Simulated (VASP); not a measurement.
A run of VASP 6.6.1:

Contents of INCAR:

```
  PREC = Accurate
  ENCUT = 400
  EDIFF = 1E-8
  ISMEAR = -1
  SIGMA = 0.08
  LREAL = False
  LASPH = True
  NELM = 200
  ALGO = Normal
  ISIF = 2
  LWAVE = False
  LCHARG = False
  LEFG = True
  NBANDS = 26
  GGA_COMPAT = False
  LMAXMIX = 6
```

File KPOINTS:

```
Automatic mesh
0
Gamma
  10 10 8
```

POSCAR

```
LaGa2
1.0
    4.2257542717      0.0000000000      0.0000000000
   -2.1128771358      3.6596105494      0.0000000000
    0.0000000000      0.0000000000      4.3460024019
La Ga
1 2
Direct
    0.0000000000      0.0000000000      0.0000000000
    0.3333333333      0.6666666667      0.5000000000
    0.6666666667      0.3333333333      0.5000000000
```

Potentials or basis: VASP PAW LDA potentials, release 64 (La, Ga_d).

Command:

```console
$ cat potpaw_LDA.64/La/POTCAR potpaw_LDA.64/Ga_d/POTCAR > POTCAR
$ mpirun -np 1 vasp_std > vasp.out
```

Hardware: 1 thread of Intel(R) Xeon(R) Platinum 8375C CPU @ 2.90GHz (Ice Lake), with other jobs on the host.

Problem. Estimate the wall time of this run.

Solution. Wall time 76 s on 1 thread of Intel(R) Xeon(R) Platinum 8375C CPU @ 2.90GHz (Ice Lake), on a shared host, peak memory 0.21 GiB. Counts: scf iterations 15, k points 70.
